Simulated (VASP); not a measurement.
A run of VASP 6.6.1 is set up as follows.

Contents of INCAR:

```
SYSTEM = La
ALGO = Normal
EDIFF = 1E-6
ENCUT = 500
GGA = CA
GGA_COMPAT = .FALSE.
ISIF = 2
ISMEAR = 1
LASPH = .TRUE.
LCHARG = .FALSE.
LMAXMIX = 6
LREAL = .FALSE.
LWAVE = .FALSE.
NBANDS = 12
NELM = 200
PREC = Accurate
SIGMA = 0.1
```

Contents of KPOINTS:

```
k-points
0
G
  11 11 11
  0 0 0
```

POSCAR

```
La
1.0
   -2.1238310700      2.1238310700      2.1238310700
    2.1238310700     -2.1238310700      2.1238310700
    2.1238310700      2.1238310700     -2.1238310700
La
1
Direct
    0.0000000000      0.0000000000      0.0000000000
```

Potentials or basis: VASP PAW LDA potentials, release 64 (La).

Command:

```console
$ cat potpaw_LDA.64/La/POTCAR > POTCAR
$ mpirun -np 1 vasp_std > vasp.out
```

(1) Estimate the pressure.

(2) Predict the band gap on the k mesh.

## Answers

(1) -3.6 GPa.

(2) zero (an odd number of electrons rules out a gap without spin polarisation).

Caveat: the cell stands under tension; spin-orbit coupling is left out, which moves the levels of the heavy elements.

Run time: the LDA single point behind this took 20 s of wall time on one MPI rank of Intel Xeon 8481C. The host was shared, so the time is rough.
